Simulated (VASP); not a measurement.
Ni:

```
Ni
1.0
     0.00000    1.70472    1.70472
     1.70472    0.00000    1.70472
     1.70472    1.70472    0.00000
Ni
1
Direct
  0.00000 0.00000 0.00000
```

```yaml
Program: VASP 6.6.1
Task: relaxation of cell and atoms
Functional: PBEsol
Potentials_or_basis: VASP PAW PBE potentials, release 64 (Ni)
Cutoff: 600 eV
k_mesh: 14 × 14 × 14
Occupations: methfessel-paxton, width 0.0173 eV
Spin: no spin polarisation
```

At the start: pressure 10.2 GPa; volume 9.91 Å³/atom.

**Question.** How do energy, volume and symmetry change on relaxing?

**Answer.** Over 3 steps the energy falls by 12.3 meV/atom and the volume is 10.31 Å³/atom (+4.1 %); space group Fm-3m (No. 225, to 0.05 Å).

The path:
```
step  energy change (eV)  largest force (eV/Å)  pressure (GPa)  volume (Å³)
   1              0.0000                0.0000           10.21         9.91
   2              0.0057                0.0000          -10.32        10.84
   3             -0.0123                0.0000           -0.09        10.31
```

Final structure:
```
Ni
1.0
     0.00000    1.72772    1.72772
     1.72772    0.00000    1.72772
     1.72772    1.72772    0.00000
Ni
1
Direct
  0.00000 0.00000 0.00000
```

Caveat: the PAW data sets were made with another functional, which shifts forces and pressure a little; the run has no spin polarisation.

The PBEsol cell relaxation behind this took 22 s of wall time on one MPI rank of Intel Xeon Platinum 8488C (Sapphire Rapids). The command was `mpirun -np 1 vasp_std > vasp.out`. The host was shared with other jobs.
